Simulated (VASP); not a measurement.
Runs of VASP 6.6.1 on BN. The structure is that of space group F-43m (No. 216), or close to it. The cells are those of the table. 

```csv
task,level,potentials or basis,spin,cell,smearing,gap on the mesh (eV),pressure (GPa),moment (μB)
single point,LDA,"VASP PAW LDA potentials, release 64 (B, N)",off,"a = 2.510 Å, angles 60.0°, 2 atoms",gaussian 0.01 eV,4.41,(a),-
single point,PBE,"VASP PAW PBE potentials, release 64 (B, N)",off,"a = 2.486 Å, angles 60.0°, 2 atoms",gaussian 0.01 eV,4.54,40.2,-
single point,LDA,"VASP PAW LDA potentials, release 64 (B, N)","non-collinear, zero start, SOC","a = 2.538 Å, angles 60.0°, 2 atoms",gaussian 0.01 eV,-,-2.2,0.00
single point,LDA,"VASP PAW LDA potentials, release 64 (B, N)","collinear, ferromagnetic start","a = 2.510 Å, angles 60.0°, 2 atoms",tetrahedron,4.41,11.8,0.00
relaxation of cell and atoms,LDA,"VASP PAW LDA potentials, release 64 (B, N)",off,"relaxed to 11 GPa from a = 2.522 Å, angles 60.0°, 2 atoms",gaussian 0.01 eV,4.40,11.0,-
relaxation of cell and atoms,PBE,"VASP PAW PBE potentials, release 64 (B, N)",off,"relaxed to 40 GPa from a = 2.532 Å, angles 60.0°, 2 atoms",gaussian 0.01 eV,4.54,40.0,-
relaxation of cell and atoms,LDA,"VASP PAW LDA potentials, release 64 (B, N)",off,"relaxed to 2 GPa from a = 2.532 Å, angles 60.0°, 2 atoms",gaussian 0.01 eV,4.38,2.0,-
relaxation of cell and atoms,LDA,"VASP PAW LDA potentials, release 64 (B, N)",off,"relaxed to 5 GPa from a = 2.532 Å, angles 60.0°, 2 atoms",gaussian 0.01 eV,(b),5.0,-
```

Alike in all rows: k mesh 12 × 12 × 12; cutoff (eV) 600.

Estimate the missing entries.

(a) 11.9; (b) 4.39.

Caveats: the cell is relaxed towards a set pressure, so the run minimises the enthalpy, not the energy (at least some runs); the cell stands under pressure (at least some runs).

A k mesh can miss the band edges.

Wall times with 2 atoms in the input: PBE single point, 13 s; LDA cell relaxation (3 runs), 14 to 18 s each; LDA single point with spin-orbit coupling, 20 s; LDA single point (2 runs), 7.5 to 45 s each; PBE cell relaxation, 49 s. They ran on one MPI rank of Intel Xeon (Emerald Rapids) or Intel Xeon 8481C. Launch command of the longest: `mpirun -np 1 vasp_std > vasp.out`. This isn't a like-for-like benchmark. The hosts were shared, so the times are rough.
